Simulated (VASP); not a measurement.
# GaSb (zinc blende type) (R3m) in VASP: notebook

The runs below take GaSb (zinc blende type) through single point, with HSE06.

Everything below comes from runs of VASP 6.6.1. Logs are shortened: lines on timing, memory, paths and dates and some standing lists are left out, and cuts for length are marked.

### Step 1. The cell of the first run

The structure is trigonal, space group R3m (No. 160). Conventional cell: a = 4.398 Å, b = 4.398 Å, c = 10.773 Å, α = 90.00°, β = 90.00°, γ = 120.00°. Ga (site symmetry 3m) has 4 Sb at 2.63 to 2.71 Å within 3.5 Å. Within 3.5 Å of Sb (site symmetry 3m) lie 4 Ga at 2.63 to 2.71 Å.

### Step 2. Single point, HSE06

Input file POSCAR:

```
GaSb
1.0
    0.0000000000      3.1100000000      3.1100000000
    3.1100000000      0.0000000000      3.1100000000
    3.1100000000      3.1100000000      0.0000000000
Ga Sb
1 1
Direct
    0.0055692952      0.0055692952      0.0055692952
    0.2500000000      0.2500000000      0.2500000000
```

Input file INCAR.step1:

```
SYSTEM = GaSb
ALGO = Normal
EDIFF = 1E-5
ENCUT = 520
GGA = PE
ISIF = 2
ISMEAR = -1
LASPH = .TRUE.
LCHARG = .FALSE.
LREAL = .FALSE.
LWAVE = .TRUE.
NBANDS = 16
NELM = 80
PREC = Accurate
SIGMA = 0.1
```

Input file INCAR.step2:

```
SYSTEM = GaSb
ALGO = Normal
EDIFF = 1E-6
ENCUT = 520
GGA = PE
HFSCREEN = 0.2079
ISIF = 2
ISMEAR = -1
ISTART = 1
LASPH = .TRUE.
LCHARG = .FALSE.
LHFCALC = .TRUE.
LREAL = .FALSE.
LWAVE = .FALSE.
NBANDS = 16
NELM = 80
PREC = Accurate
PRECFOCK = Normal
SIGMA = 0.1
```

Input file KPOINTS:

```
k-points
0
G
  4 4 4
  0 0 0
```

Potentials or basis: VASP PAW PBE potentials, release 64 (Ga_d, Sb).

Started as:

```
> cat potpaw_PBE.64/Ga_d/POTCAR potpaw_PBE.64/Sb/POTCAR > POTCAR
> cp INCAR.step1 INCAR
> mpirun -np 1 vasp_std > vasp.out
> cp INCAR.step2 INCAR
> mpirun -np 1 vasp_std > vasp.out
```

OUTCAR:

```text
SYSTEM = GaSb
   EDIFF = 1E-6
   ENCUT = 520
   GGA = PE
   HFSCREEN = 0.2079
   ISIF = 2
   ISMEAR = -1
   ISTART = 1
   LASPH = .TRUE.
   LHFCALC = .TRUE.
   LREAL = .FALSE.
   NELM = 80
   PREC = Accurate
   PRECFOCK = Normal

 ion  position               nearest neighbor table
   1  0.006  0.006  0.006-   2 2.63   2 2.71   2 2.71   2 2.71
   2  0.250  0.250  0.250-   1 2.63   1 2.71   1 2.71   1 2.71

  LATTYP: Found a face centered cubic cell.
 ALAT       =     6.2200000000

  Lattice vectors:

 A1 = (   0.0000000000,   3.1100000000,   3.1100000000)
 A2 = (   3.1100000000,   0.0000000000,   3.1100000000)
 A3 = (   3.1100000000,   3.1100000000,   0.0000000000)

Analysis of symmetry for initial positions (statically):
=====================================================================
 Subroutine PRICEL returns:
 Original cell was already a primitive cell.

 Routine SETGRP: Setting up the symmetry group for a
 face centered cubic supercell.

 Subroutine GETGRP returns: Found  6 space group operations
 (whereof  6 operations were pure point group operations)
 out of a pool of 48 trial point group operations.

The static configuration has the point symmetry C_3v.

Analysis of symmetry for dynamics (positions and initial velocities):
=====================================================================
 Subroutine PRICEL returns:
 Original cell was already a primitive cell.

 Routine SETGRP: Setting up the symmetry group for a
 face centered cubic supercell.

 Subroutine GETGRP returns: Found  6 space group operations
 (whereof  6 operations were pure point group operations)
 out of a pool of 48 trial point group operations.

The dynamic configuration has the point symmetry C_3v.

 Subroutine INISYM returns: Found  6 space group operations
 (whereof  6 operations are pure point group operations),
 and found     1 'primitive' translations

----------------------------------------------------------------------------------------

                                     Primitive cell

  volume of cell :      60.1605

  direct lattice vectors                    reciprocal lattice vectors
     0.000000000  3.110000000  3.110000000    -0.160771704  0.160771704  0.160771704
     3.110000000  0.000000000  3.110000000     0.160771704 -0.160771704  0.160771704
     3.110000000  3.110000000  0.000000000     0.160771704  0.160771704 -0.160771704
[... 78 lines left out ...]
   ISIF   =      2    stress and relaxation
   ISYM   =      3    0-nonsym 1-usesym 2-fastsym
   POTIM  = 0.5000    time-step for ionic-motion
   TEBEG  =    0.0;   TEEND  =   0.0 temperature during run
   PSTRESS=    0.0 pullay stress
   NELECT =      18.0000    total number of electrons
   NUPDOWN=      -1.0000    fix difference up-down
   EMIN   =  10.00;   EMAX   =-10.00  energy-range for DOS
   EFERMI =   0.00;   METHOD = LEGACY
   ISMEAR =    -1;   SIGMA  =   0.10  broadening in eV -4-tet -1-fermi 0-gaus
   EFERMI_NEDOS =   21; number of points for ismear=-14 and -15
   IALGO  =     38    algorithm
   IMIX   =      1    mixing-type and parameters
     AMIX     =   0.40;   BMIX     =  1.00
     AMIX_MAG =   1.60;   BMIX_MAG =  1.00
  volume/ion in A,a.u.               =      30.08       202.99
  Fermi-wavevector in a.u.,A,eV,Ry     =   1.094952  2.069160 16.312310  1.198921
  Thomas-Fermi vector in A             =   2.231267
   LORBIT       =      0    0 simple, 1 ext, 2 COOP (PROOUT), +10 PAW based schemes
   GGA     = PE    functional components
   LHFCALC =     T    Hartree Fock is set to
   PRECFOCK=normal    Normal, Fast or Accurate (Low or Medium for compatibility)
   ENCUT4O =  -1.0   cutoff for four orbital integrals eV
   NKREDX  =     1    reduce k-point grid by
   NKREDY  =     1    reduce k-point grid by
   NKREDZ  =     1    reduce k-point grid by
   AEXX    =    0.2500 exact exchange contribution
   HFSCREEN=    0.2079 screening length (either q_TF or 0.3 A-1)
   HFSCREENC=   0.2079 screening length for correlation (either q_TF or 0.3 A-1)
   ENCUTFOCK=  -1.0 apply spherical cutoff to Coloumb kernel
   IVDW    =     0    specifies the selected vdW correction
   LEPSILON=     F    determine dielectric tensor
   LRPA    =     F    only Hartree local field effects (RPA)
 non-spin polarized calculation
  energy-cutoff  :      520.00
  volume of cell :       60.16
 maximum number of plane-waves:      1639
 NGX is ok and might be reduce to    36
  NGX = 28; NGY = 28; NGZ = 28

 number of electron      18.0000003 magnetization

 Free energy of the ion-electron system (eV)
  ---------------------------------------------------
  ext. energy  EPLUGINS =         0.00000000
  ---------------------------------------------------
  free energy    TOTEN  =        -8.74945862 eV

  energy without entropy =       -8.74564526  energy(sigma->0) =       -8.74755194

 E-fermi :   4.3325     XC(G=0):  -7.3919

 val. band max:        4.1091536948   @ k =   0.0000   0.0000   0.0000
 cond. band min:       4.4784504014   @ k =   0.0000   0.0000   0.0000
 fundamental gap:      0.3692967066
 Fermi energy:         4.3325064611

 k-point     1 :       0.0000    0.0000    0.0000
  band No.  band energies     occupation
      1     -13.6152      2.00000
      2     -13.6128      2.00000
      3     -13.6128      2.00000
      4     -13.5687      2.00000
      5     -13.5687      2.00000
      6      -8.1841      2.00000
[... 224 lines left out ...]
      3     -13.5959      2.00000
      4     -13.5730      2.00000
      5     -13.5682      2.00000
      6      -5.6251      2.00000
[... 8 lines left out ...]
     15      14.8673      0.00000
     16      16.2007      0.00000

------------------------ aborting loop because EDIFF is reached ----------------------------------------

  FORCE on cell =-STRESS in cart. coord.  units (eV):
  Direction    XX          YY          ZZ          XY          YZ          ZX
  --------------------------------------------------------------------------------------
  -------------------------------------------------------------------------------------
  Total       -0.7494086     -0.7494086     -0.7494086      0.2010256      0.2010256      0.2010256
  in kB      -19.9580495    -19.9580495    -19.9580495      5.3536602      5.3536602      5.3536602
  external PRESSURE =     -19.9580495 kB  Pullay stress =       0.0000000 kB

 VOLUME and BASIS-vectors are now :
 -----------------------------------------------------------------------------
  energy-cutoff  :      520.00
  volume of cell :       60.16
      direct lattice vectors                 reciprocal lattice vectors
     0.000000000  3.110000000  3.110000000    -0.160771704  0.160771704  0.160771704
     3.110000000  0.000000000  3.110000000     0.160771704 -0.160771704  0.160771704
     3.110000000  3.110000000  0.000000000     0.160771704  0.160771704 -0.160771704

 POSITION                                       TOTAL-FORCE (eV/Angst)
 -----------------------------------------------------------------------------------
      0.03464      0.03464      0.03464        -0.284483     -0.284483     -0.284483
      1.55500      1.55500      1.55500         0.284483      0.284483      0.284483
 -----------------------------------------------------------------------------------
    total drift:                               -0.000076     -0.000086     -0.000067

  FREE ENERGIE OF THE ION-ELECTRON SYSTEM (eV)
  ---------------------------------------------------
  free  energy   TOTEN  =        -8.7494586169 eV

  energy  without entropy=       -8.7456452577  energy(sigma->0) =       -8.74755194
```

OUTCAR.step1:

```text
SYSTEM = GaSb
   EDIFF = 1E-5
   ENCUT = 520
   GGA = PE
   ISIF = 2
   ISMEAR = -1
   LASPH = .TRUE.
[... 454 lines left out ...]
      0.03464      0.03464      0.03464        -0.246748     -0.246748     -0.246748
      1.55500      1.55500      1.55500         0.246748      0.246748      0.246748
 -----------------------------------------------------------------------------------
    total drift:                               -0.000021     -0.000021     -0.000021

  FREE ENERGIE OF THE ION-ELECTRON SYSTEM (eV)
  ---------------------------------------------------
  free  energy   TOTEN  =        -7.1825013565 eV

  energy  without entropy=       -7.1725332714  energy(sigma->0) =       -7.17751731
```

OSZICAR.step1:

```text
N       E                     dE             d eps       ncg     rms          rms(c)
DAV:   1     0.874591732073E+02    0.87459E+02   -0.85370E+03   424   0.137E+03
DAV:   2    -0.506685308953E+00   -0.87966E+02   -0.84719E+02   512   0.311E+02
DAV:   3    -0.711708715029E+01   -0.66104E+01   -0.65839E+01   488   0.661E+01
DAV:   4    -0.723542961591E+01   -0.11834E+00   -0.11832E+00   528   0.101E+01
DAV:   5    -0.723829601923E+01   -0.28664E-02   -0.28664E-02   528   0.136E+00    0.303E+00
DAV:   6    -0.719203550188E+01    0.46261E-01   -0.69370E-02   584   0.389E+00    0.182E+00
DAV:   7    -0.718027483530E+01    0.11761E-01   -0.41834E-02   504   0.151E+00    0.389E-01
DAV:   8    -0.718175954116E+01   -0.14847E-02   -0.49437E-03   560   0.750E-01    0.881E-02
DAV:   9    -0.718238298563E+01   -0.62344E-03   -0.75415E-04   472   0.228E-01    0.320E-02
DAV:  10    -0.718248520855E+01   -0.10222E-03   -0.99104E-05   544   0.547E-02    0.945E-03
DAV:  11    -0.718249968674E+01   -0.14478E-04   -0.21598E-05   456   0.355E-02    0.693E-03
DAV:  12    -0.718250135652E+01   -0.16698E-05   -0.33353E-06   440   0.100E-02
   1 F= -.71825014E+01 E0= -.71775173E+01  d E =-.996809E-02
```

It took 24 min on 1 thread of AMD EPYC 9R14 (Zen 4), shared host; peak memory 0.29 GiB.

Results:

* Free energy: -8.7495 eV
* Pressure: -2.0 GPa
* Largest force: 0.493 eV/Å
* Band gap on the k mesh: 0.37 eV

Forces on the atoms (eV/Å):
```
Ga  -0.284 -0.284 -0.284
Sb   0.284  0.284  0.284
```

Levels at points of the mesh, in eV from the valence-band top:
| k point | band 5 | band 6 | band 7 | band 8 | band 9 | band 10 | band 11 | band 12 | band 13 | band 14 |
| --- | --- | --- | --- | --- | --- | --- | --- | --- | --- | --- |
| (0.00, 0.00, 0.00) | -17.68 | -12.29 | -0.34 | 0.00 | 0.00 | 0.37 | 3.30 | 3.30 | 3.55 | 6.51 |
| (0.50, 0.00, 0.00) | -17.68 | -10.65 | -6.67 | -1.42 | -1.14 | 0.81 | 4.16 | 4.53 | 7.20 | 10.02 |
| (0.50, 0.50, 0.50) | -17.68 | -10.54 | -6.97 | -1.25 | -1.25 | 0.99 | 4.43 | 4.43 | 7.28 | 9.83 |
| (0.50, 0.50, 0.00) | -17.67 | -9.77 | -7.25 | -2.75 | -2.68 | 1.42 | 1.82 | 9.39 | 9.51 | 10.68 |

Caveat: the k points lie up to 0.44 Å⁻¹ apart; the PAW data sets were made with another functional, which shifts forces and pressure a little; spin-orbit coupling is left out, which moves the levels of the heavy elements. A k mesh can miss the band edges.

### Step 3. Single point, HSE06

POSCAR is that of step 2.

Input file INCAR.step1:

```
PREC = Accurate
ENCUT = 520
EDIFF = 1E-5
ISMEAR = -1
SIGMA = 0.1
LREAL = F
LASPH = T
NELM = 80
ALGO = Normal
ISIF = 2
LWAVE = T
LCHARG = F
NBANDS = 16
GGA = PE
```

Input file INCAR.step2:

```
PREC = Accurate
ENCUT = 520
EDIFF = 1E-6
ISMEAR = -1
SIGMA = 0.1
LREAL = F
LASPH = T
NELM = 80
ALGO = Normal
ISIF = 2
LWAVE = F
LCHARG = F
GGA = PE
LHFCALC = T
HFSCREEN = 0.2079
PRECFOCK = Normal
NBANDS = 16
ISTART = 1
```

Input file KPOINTS:

```
regular mesh
0
Gamma
  4 4 4
```

Potentials or basis: VASP PAW PBE potentials, release 64 (Ga_d, Sb).

Started as:

```
> cat potpaw_PBE.64/Ga_d/POTCAR potpaw_PBE.64/Sb/POTCAR > POTCAR
> cp INCAR.step1 INCAR
> mpirun -np 1 vasp_std > vasp.out
> cp INCAR.step2 INCAR
> mpirun -np 1 vasp_std > vasp.out
```

Run time: 23 min. Hardware: 1 thread of AMD EPYC 9R14 (Zen 4), shared host; peak memory 0.29 GiB.

The run converged. Its results:

```yaml
Free_energy: -8.7495 eV
Pressure: -2.0 GPa
Largest_force: 0.493 eV/Å
Band_gap_on_the_k_mesh: 0.37 eV
```

Forces on the atoms (eV/Å):
```
Ga  -0.284 -0.284 -0.284
Sb   0.284  0.284  0.284
```

Stress tensor (GPa, compression positive):
```
-2.00  0.54  0.54
 0.54 -2.00  0.54
 0.54  0.54 -2.00
```

Levels at points of the mesh, in eV from the valence-band top:
```tsv
k point	band 6	band 7	band 8	band 9	band 10	band 11	band 12	band 13
(0.00, 0.00, 0.00)	-12.29	-0.34	0.00	0.00	0.37	3.30	3.30	3.55
(0.50, 0.00, 0.00)	-10.65	-6.67	-1.42	-1.14	0.81	4.16	4.53	7.20
(0.50, 0.50, 0.50)	-10.54	-6.97	-1.25	-1.25	0.99	4.43	4.43	7.28
(0.50, 0.50, 0.00)	-9.77	-7.25	-2.75	-2.68	1.42	1.82	9.39	9.51
```

Caveat: the k points lie up to 0.44 Å⁻¹ apart; the PAW data sets were made with another functional, which shifts forces and pressure a little; spin-orbit coupling is left out, which moves the levels of the heavy elements. A k mesh can miss the band edges.
